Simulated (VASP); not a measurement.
# Sn (Im-3m) in VASP: notebook

Sn is run at these levels: r2SCAN; tasks: relaxation of cell and atoms, single point.

All numbers are computed with VASP 6.6.1; they aren't measurements. Logs are shortened: lines on timing, memory, paths and dates and some standing lists are left out, and cuts for length are marked.

## Step 1: The cell of the first run

It takes space group Im-3m (No. 229, cubic). Conventional cell: a = 3.802 Å, b = 3.802 Å, c = 3.802 Å, α = 90.00°, β = 90.00°, γ = 90.00°. Within 4.3 Å of Sn (site symmetry m-3m) lie 14 Sn at 3.29 to 3.80 Å.

## Step 2: Relaxation of cell and atoms, r2SCAN

Input file POSCAR:

```
Sn
1.0
   -1.9011479258      1.9011479258      1.9011479258
    1.9011479258     -1.9011479258      1.9011479258
    1.9011479258      1.9011479258     -1.9011479258
Sn
1
Direct
    0.0000000000      0.0000000000      0.0000000000
```

Input file INCAR.step1:

```
ALGO = Normal
EDIFF = 1E-4
ENCUT = 600
GGA = PE
ISMEAR = 0
LASPH = True
LCHARG = False
LREAL = False
LWAVE = True
NELM = 100
PREC = Accurate
SIGMA = 0.1
```

Input file INCAR.step2:

```
ALGO = Normal
EDIFF = 1E-6
EDIFFG = -0.01
ENCUT = 600
IBRION = 2
ISIF = 3
ISMEAR = 0
ISTART = 1
LASPH = True
LCHARG = False
LMIXTAU = True
LREAL = False
LWAVE = False
METAGGA = R2SCAN
NELM = 100
NSW = 80
PREC = Accurate
SIGMA = 0.1
```

Input file KPOINTS:

```
k-points
0
Gamma
  16 16 16
```

Potentials or basis: VASP PAW PBE potentials, release 64 (Sn_d).

Run with:

```sh
$ cat potpaw_PBE.64/Sn_d/POTCAR > POTCAR
$ cp INCAR.step1 INCAR
$ mpirun -np 1 vasp_std > vasp.out
$ cp INCAR.step2 INCAR
$ mpirun -np 1 vasp_std > vasp.out
```

OUTCAR:

```text
EDIFF = 1E-6
   EDIFFG = -0.01
   ENCUT = 600
   IBRION = 2
   ISIF = 3
   ISMEAR = 0
   ISTART = 1
   LASPH = True
   LREAL = False
   METAGGA = R2SCAN
   NELM = 100
   NSW = 80
   PREC = Accurate

 ion  position               nearest neighbor table
   1  0.000  0.000  0.000-

  LATTYP: Found a body centered cubic cell.
 ALAT       =     3.8022958516

  Lattice vectors:

 A1 = (  -1.9011479258,   1.9011479258,   1.9011479258)
 A2 = (   1.9011479258,  -1.9011479258,   1.9011479258)
 A3 = (   1.9011479258,   1.9011479258,  -1.9011479258)

Analysis of symmetry for initial positions (statically):
=====================================================================
 Subroutine PRICEL returns:
 Original cell was already a primitive cell.

 Routine SETGRP: Setting up the symmetry group for a
 body centered cubic supercell.

 Subroutine GETGRP returns: Found 48 space group operations
 (whereof 48 operations were pure point group operations)
 out of a pool of 48 trial point group operations.

The static configuration has the point symmetry O_h .

Analysis of symmetry for dynamics (positions and initial velocities):
=====================================================================
 Subroutine PRICEL returns:
 Original cell was already a primitive cell.

 Routine SETGRP: Setting up the symmetry group for a
 body centered cubic supercell.

 Subroutine GETGRP returns: Found 48 space group operations
 (whereof 48 operations were pure point group operations)
 out of a pool of 48 trial point group operations.

The dynamic configuration has the point symmetry O_h .

 Subroutine INISYM returns: Found 48 space group operations
 (whereof 48 operations are pure point group operations),
 and found     1 'primitive' translations

----------------------------------------------------------------------------------------

                                     Primitive cell

  volume of cell :      27.4858

  direct lattice vectors                    reciprocal lattice vectors
    -1.901147926  1.901147926  1.901147926     0.000000000  0.262998998  0.262998998
     1.901147926 -1.901147926  1.901147926     0.262998998  0.000000000  0.262998998
     1.901147926  1.901147926 -1.901147926     0.262998998  0.262998998  0.000000000

  length of vectors
     3.292884800  3.292884800  3.292884800     0.371936750  0.371936750  0.371936750

  position of ions in fractional coordinates (direct lattice)
     0.000000000  0.000000000  0.000000000

  ion indices of the primitive-cell ions
   primitive index   ion index
                 1           1

----------------------------------------------------------------------------------------

 KPOINTS: k-points

Automatic generation of k-mesh.
 Grid dimensions read from file:
 generate k-points for:   16   16   16

 Generating k-lattice:

  Cartesian coordinates                     Fractional coordinates (reciprocal lattice)
     0.000000000  0.016437437  0.016437437     0.062500000  0.000000000  0.000000000
     0.016437437  0.000000000  0.016437437     0.000000000  0.062500000  0.000000000
     0.016437437  0.016437437  0.000000000     0.000000000  0.000000000  0.062500000

  Length of vectors
     0.023246047  0.023246047  0.023246047

  Shift w.r.t. Gamma in fractional coordinates (k-lattice)
     0.000000000  0.000000000  0.000000000

 Subroutine IBZKPT returns following result:
 ===========================================

 Found    145 irreducible k-points:

 Following reciprocal coordinates:
            Coordinates               Weight
  0.000000  0.000000  0.000000      1.000000
  0.062500  0.000000  0.000000     12.000000
  0.125000  0.000000  0.000000     12.000000
  0.187500  0.000000  0.000000     12.000000
  0.250000  0.000000  0.000000     12.000000
  0.312500  0.000000  0.000000     12.000000
[... 16 lines left out ...]
  0.187500  0.187500  0.000000     24.000000
  0.250000  0.187500  0.000000     48.000000
 [... further k-points ...]
   k-points           NKPTS =    145   k-points in BZ     NKDIM =    145   number of bands    NBANDS=     11
   number of dos      NEDOS =    301   number of ions     NIONS =      1
   total plane-waves  NPLWV =  21952
   dimension x,y,z NGX =    28 NGY =   28 NGZ =   28
   dimension x,y,z NGXF=    56 NGYF=   56 NGZF=   56
   ions per type =               1
   NGX,Y,Z   is equivalent  to a cutoff of  14.14, 14.14, 14.14 a.u.
   NGXF,Y,Z  is equivalent  to a cutoff of  28.27, 28.27, 28.27 a.u.
 SYSTEM =  unknown system
   PREC   = accura    normal or accurate (medium, high low for compatibility)
   ISTART =      1    job   : 0-new  1-cont  2-samecut
   ICHARG =      0    charge: 1-file 2-atom 10-const
   ISPIN  =      1    spin polarized calculation?
   LNONCOLLINEAR =      F non collinear calculations
   LSORBIT =      F    spin-orbit coupling
   LASPH  =      T    aspherical Exc in radial PAW
   ENCUT  =  600.0 eV  44.10 Ry    6.64 a.u.   6.58  6.58  6.58*2*pi/ulx,y,z
   NELM   =    100;   NELMIN=  2; NELMDL=  0     # of ELM steps
   EDIFF  = 0.1E-05   stopping-criterion for ELM
   LREAL  =      F    real-space projection
   EDIFFG = -.1E-01   stopping-criterion for IOM
   NSW    =     80    number of steps for IOM
   IBRION =      2    ionic relax: 0-MD 1-quasi-New 2-CG
   NFREE  =      1    steps in history (QN), initial steepest desc. (CG)
   ISIF   =      3    stress and relaxation
   ISYM   =      2    0-nonsym 1-usesym 2-fastsym
   POTIM  = 0.5000    time-step for ionic-motion
   TEBEG  =    0.0;   TEEND  =   0.0 temperature during run
   PSTRESS=    0.0 pullay stress
   NELECT =      14.0000    total number of electrons
   NUPDOWN=      -1.0000    fix difference up-down
   EMIN   =  10.00;   EMAX   =-10.00  energy-range for DOS
   EFERMI =   0.00;   METHOD = LEGACY
   ISMEAR =     0;   SIGMA  =   0.10  broadening in eV -4-tet -1-fermi 0-gaus
   EFERMI_NEDOS =   21; number of points for ismear=-14 and -15
   IALGO  =     38    algorithm
   IMIX   =      4    mixing-type and parameters
     AMIX     =   0.40;   BMIX     =  1.00
     AMIX_MAG =   1.60;   BMIX_MAG =  1.00
  volume/ion in A,a.u.               =      27.49       185.48
  Fermi-wavevector in a.u.,A,eV,Ry     =   1.307419  2.470664 23.257058  1.709346
  Thomas-Fermi vector in A             =   2.438155
   LORBIT       =      0    0 simple, 1 ext, 2 COOP (PROOUT), +10 PAW based schemes
   METAGGA = R2SCAN    functional components
   LHFCALC =     F    Hartree Fock is set to
   AEXX    =    0.0000 exact exchange contribution
   IVDW    =     0    specifies the selected vdW correction
   LEPSILON=     F    determine dielectric tensor
   LRPA    =     F    only Hartree local field effects (RPA)
 conjugate gradient relaxation of ions
 non-spin polarized calculation
 Gauss-broadening in eV      SIGMA  =   0.10
  energy-cutoff  :      600.00
  volume of cell :       27.49
 maximum number of plane-waves:       947
   NGX = 13   NGY = 13   NGZ = 13

--------------------------------------- Ionic step        1  -------------------------------------------

 number of electron      13.9999996 magnetization

 Free energy of the ion-electron system (eV)
  ---------------------------------------------------
  ext. energy  EPLUGINS =         0.00000000
  ---------------------------------------------------
  free energy    TOTEN  =       -24.49821194 eV

  energy without entropy =      -24.49454026  energy(sigma->0) =      -24.49637610

------------------------ aborting loop because EDIFF is reached ----------------------------------------

  FORCE on cell =-STRESS in cart. coord.  units (eV):
  Direction    XX          YY          ZZ          XY          YZ          ZX
  --------------------------------------------------------------------------------------
  -------------------------------------------------------------------------------------
  Total       -0.1169892     -0.1169892     -0.1169892      0.0000000     -0.0000000      0.0000000
  in kB       -6.8194396     -6.8194396     -6.8194396      0.0000000     -0.0000000      0.0000000
  external PRESSURE =      -6.8194396 kB  Pullay stress =       0.0000000 kB
[... 55 lines left out ...]
  energy  without entropy=      -24.4951492955  energy(sigma->0) =      -24.49710999

--------------------------------------- Ionic step        3  -------------------------------------------

 number of electron      13.9999996 magnetization

 Free energy of the ion-electron system (eV)
  ---------------------------------------------------
  ext. energy  EPLUGINS =         0.00000000
  ---------------------------------------------------
  free energy    TOTEN  =       -24.49909717 eV

  energy without entropy =      -24.49520852  energy(sigma->0) =      -24.49715284

 E-fermi :   8.0344     XC(G=0): -11.2780

 val. band max:        8.0302117351   @ k =  -0.2500   0.3750   0.1250
 cond. band min:       8.0728124115   @ k =   0.2500   0.1875   0.1250
 fundamental gap:      0.0426006763
 Fermi energy:         8.0343725250

 k-point     1 :       0.0000    0.0000    0.0000
  band No.  band energies     occupation
      1     -14.1907      2.00000
      2     -14.1907      2.00000
      3     -14.1907      2.00000
      4     -14.0363      2.00000
      5     -14.0363      2.00000
      6      -3.6017      2.00000
      7      16.5414      0.00000
      8      16.5415      0.00000
      9      16.5415      0.00000
     10      20.9934      0.00000
     11      20.9934      0.00000
[... 309 lines left out ...]
 k-point    24 :       0.2500    0.1875    0.0000
  band No.  band energies     occupation
      1     -14.2097      2.00000
      2     -14.1492      2.00000
      3     -14.0610      2.00000
      4     -14.0523      2.00000
      5     -14.0016      2.00000
      6      -0.2772      2.00000
      7       7.0701      2.00000
      8       9.2939      0.00000
      9      13.1510      0.00000
     10      18.4949      0.00000
     11      19.7605      0.00000

 [... further k-points ...]
[... 5 lines left out ...]
  --------------------------------------------------------------------------------------
  -------------------------------------------------------------------------------------
  Total        0.0008595      0.0008595      0.0008595      0.0000000     -0.0000000      0.0000000
  in kB        0.0508366      0.0508366      0.0508366      0.0000000     -0.0000000      0.0000000
  external PRESSURE =       0.0508366 kB  Pullay stress =       0.0000000 kB
[... 16 lines left out ...]
  FREE ENERGIE OF THE ION-ELECTRON SYSTEM (eV)
  ---------------------------------------------------
  free  energy   TOTEN  =       -24.4990971679 eV

  energy  without entropy=      -24.4952085167  energy(sigma->0) =      -24.49715284

 reached required accuracy - stopping structural energy minimisation
```

It took 6.7 min on 1 thread of Intel Xeon Platinum 8259CL at 2.50GHz (Skylake/Cascade Lake), shared host; peak memory 0.21 GiB.

Results:

```yaml
Free_energy: -24.4991 eV
Relaxed_volume: 27.09 Å³/atom
Relaxed_cell: a = 3.277 Å, b = 3.277 Å, c = 3.277 Å, α = 109.47°, β = 109.47°, γ = 109.47°
Space_group_after_relaxing_to_0.05_Å: Im-3m (No. 229)
Energy_gained_by_relaxing: 0.9 meV/atom
Ionic_steps: 3
Pressure_after_relaxing: 0.0 GPa
Band_gap_on_the_k_mesh: zero (band 7 reaches 16.54 eV, above the bottom of band 8 at 5.54 eV)
```

The path:
| step | energy change (eV) | largest force (eV/Å) | pressure (GPa) | volume (Å³) |
| --- | --- | --- | --- | --- |
| 1 | 0.0000 | 0.0000 | -0.68 | 27.49 |
| 2 | -0.0009 | 0.0000 | 0.13 | 27.02 |
| 3 | -0.0009 | 0.0000 | 0.01 | 27.09 |

Final structure:
```cif
data_structure
_symmetry_space_group_name_H-M 'P 1'
_symmetry_Int_Tables_number 1
_cell_length_a 3.2769
_cell_length_b 3.2769
_cell_length_c 3.2769
_cell_angle_alpha 109.471
_cell_angle_beta 109.471
_cell_angle_gamma 109.471
_cell_volume 27.09
loop_
_atom_site_label
_atom_site_type_symbol
_atom_site_fract_x
_atom_site_fract_y
_atom_site_fract_z
_atom_site_occupancy
Sn1 Sn 0.00000 0.00000 0.00000 1
```

Caveat: the PAW data sets were made with another functional, which shifts forces and pressure a little; spin-orbit coupling is left out, which moves the levels of the heavy elements.

## Step 3: Single point, r2SCAN

POSCAR is that of step 2.

Input file INCAR.step1:

```
ALGO = Normal
EDIFF = 1E-4
ENCUT = 520
GGA = PE
ISMEAR = 0
LASPH = T
LCHARG = F
LREAL = F
LWAVE = T
NBANDS = 13
NELM = 80
PREC = Accurate
SIGMA = 0.1
```

Input file INCAR.step2:

```
ALGO = Normal
EDIFF = 1E-6
ENCUT = 520
ISIF = 2
ISMEAR = 0
ISTART = 1
LASPH = T
LCHARG = T
LELF = T
LMIXTAU = T
LREAL = F
LVHAR = T
LWAVE = F
METAGGA = R2SCAN
NBANDS = 13
NELM = 80
PREC = Accurate
SIGMA = 0.1
```

Input file KPOINTS:

```
k-points
0
Gamma
  6 6 6
```

Potentials or basis: VASP PAW PBE potentials, release 64 (Sn_d).

Run with:

```sh
$ cat potpaw_PBE.64/Sn_d/POTCAR > POTCAR
$ cp INCAR.step1 INCAR
$ mpirun -np 1 vasp_std > vasp.out
$ cp INCAR.step2 INCAR
$ mpirun -np 1 vasp_std > vasp.out
```

Run time: 12 s. Hardware: 1 thread of Intel Xeon Platinum 8488C (Sapphire Rapids), shared host; peak memory 0.14 GiB.

Results (log left out):

```yaml
Free_energy: -24.5285 eV
Pressure: -1.0 GPa
Band_gap_on_the_k_mesh: zero (band 7 reaches 16.22 eV, above the bottom of band 8 at 5.32 eV)
```

Levels at points of the mesh, in eV from the Fermi level:
| k point | band 4 | band 5 | band 6 | band 7 | band 8 | band 9 | band 10 | band 11 |
| --- | --- | --- | --- | --- | --- | --- | --- | --- |
| (0.00, 0.00, 0.00) | -22.19 | -22.19 | -11.64 | 8.25 | 8.25 | 8.25 | 12.82 | 12.82 |
| (0.50, 0.00, 0.00) | -22.19 | -22.10 | -6.71 | -4.70 | 3.63 | 5.73 | 8.43 | 8.51 |
| (0.50, 0.50, 0.50) | -22.12 | -22.12 | -2.47 | -0.66 | -0.66 | -0.66 | 4.11 | 4.11 |

Caveat: the k points lie up to 0.39 Å⁻¹ apart; the PAW data sets were made with another functional, which shifts forces and pressure a little; spin-orbit coupling is left out, which moves the levels of the heavy elements.

## Step 4: Single point, r2SCAN

This run uses another cell than the first one, of 27.05 Å³/atom, 0.984 times its volume.

Input file POSCAR:

```
Sn
1.0
   -1.8910252165      1.8910252165      1.8910252165
    1.8910252165     -1.8910252165      1.8910252165
    1.8910252165      1.8910252165     -1.8910252165
Sn
1
Direct
    0.0000000000      0.0000000000      0.0000000000
```

Input file INCAR.step1:

```
SYSTEM = Sn
PREC = Accurate
ENCUT = 520
ISMEAR = 0
SIGMA = 0.1
LREAL = .False.
LASPH = .True.
NELM = 100
NBANDS = 13
GGA = PE
ALGO = Normal
EDIFF = 1E-4
LWAVE = .True.
LCHARG = .False.
```

Input file INCAR.step2:

```
SYSTEM = Sn
PREC = Accurate
ENCUT = 520
EDIFF = 1E-6
ISMEAR = 0
SIGMA = 0.1
LREAL = .False.
LASPH = .True.
NELM = 100
ALGO = Normal
ISIF = 2
LWAVE = .False.
LCHARG = .False.
METAGGA = R2SCAN
LMIXTAU = .True.
NBANDS = 13
ISTART = 1
```

Input file KPOINTS:

```
regular mesh
0
Gamma
  16 16 16
  0 0 0
```

Run with:

```sh
$ cat potpaw_PBE.64/Sn_d/POTCAR > POTCAR
$ cp INCAR.step1 INCAR
$ mpirun -np 1 vasp_std > vasp.out
$ cp INCAR.step2 INCAR
$ mpirun -np 1 vasp_std > vasp.out
```

It took 56 s on 1 thread of Intel Xeon Platinum 8488C (Sapphire Rapids), shared host; peak memory 0.17 GiB.

Results (log left out):

```yaml
Free_energy: -24.4979 eV
Pressure: 0.0 GPa
Band_gap_on_the_k_mesh: zero (band 7 reaches 16.57 eV, above the bottom of band 8 at 5.55 eV)
```

Levels at points of the mesh, in eV from the Fermi level:
| k point | band 4 | band 5 | band 6 | band 7 | band 8 | band 9 | band 10 | band 11 |
| --- | --- | --- | --- | --- | --- | --- | --- | --- |
| (0.00, 0.00, 0.00) | -22.07 | -22.07 | -11.65 | 8.52 | 8.52 | 8.52 | 12.96 | 12.96 |
| (0.50, 0.00, 0.00) | -22.08 | -21.98 | -6.61 | -4.67 | 3.80 | 5.91 | 8.64 | 8.68 |
| (0.50, 0.50, 0.50) | -22.00 | -22.00 | -2.25 | -0.56 | -0.56 | -0.56 | 4.22 | 4.22 |

Caveat: the PAW data sets were made with another functional, which shifts forces and pressure a little; spin-orbit coupling is left out, which moves the levels of the heavy elements.

## Step 5: Summary

```tsv
task	cell	k mesh	cutoff (eV)	gap on the mesh (eV)	pressure (GPa)
relaxation of cell and atoms	relaxed from a = 3.293 Å, angles 109.5°, 1 atom	16 × 16 × 16	600	none	0.0
single point	a = 3.293 Å, angles 109.5°, 1 atom	6 × 6 × 6	520	none	-1.0
single point	a = 3.275 Å, angles 109.5°, 1 atom	16 × 16 × 16	520	none	0.0
```

Alike in all rows: level r2SCAN; potentials or basis VASP PAW PBE potentials, release 64 (Sn_d); no spin polarisation; smearing gaussian 0.1 eV.

Caveats: some runs use coarse meshes; the PAW data sets were made with another functional, which shifts forces and pressure a little; spin-orbit coupling is left out, which moves the levels of the heavy elements.

Total energies depend on the potentials used, so only differences within one code and one set of settings carry meaning.
